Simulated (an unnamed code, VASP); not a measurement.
Two plane-wave programs on Mn

```
Mn
1.0
     0.00000    2.55437    2.55437
     2.55437    0.00000    2.55437
     2.55437    2.55437    0.00000
Mn
2
Direct
  0.00000 0.00000 0.00000
  0.50000 0.50000 0.50000
```

Alike in both runs: task single point; functional r2SCAN; k mesh 12 × 12 × 12; occupations fermi-dirac, width 0.05 eV; collinear spin.

|  | VASP | unnamed code |
| --- | --- | --- |
| version | VASP 6.6.1 | unnamed code |
| potentials or method | VASP PAW PBE potentials, release 64 (Mn_pv) | plane waves (500 eV) with PAW, scalar-relativistic |
| plane-wave cutoff (eV) | 520 | 500 |
| valence electrons in the cell | 26 | 30 |

```tsv
	VASP	unnamed code	unnamed code less VASP
pressure (GPa)	0.1	0.0	-0.12
net moment per atom (μB)	0.00	0.00	0.000
size of the moment on the site where the two differ most (μB)	3.79	3.71	-0.082
```

VASP's potentials were made for PBE, not for r2SCAN. Site moments also hang on the region over which each program counts them. VASP's potentials hold 26 valence electrons a cell and the unnamed code's 30, so a difference there can come from the potentials and not from the codes. The unnamed code's warnings: stability check not made.

How long it took:

- unnamed code: 32 s of wall time on 1 thread of an Intel Xeon Platinum 8259CL (Skylake/Cascade Lake), started by `dft run input.yaml --threads 1 --pin off --max-ram 3584MiB --backend cpu --events-out ev --progress --plain --runs-dir out`.

Each run was timed once on a host shared with other jobs, which can slow it. A run may also have computed things that aren't shown. The unnamed code was a development build. These times show the scale of the cost.
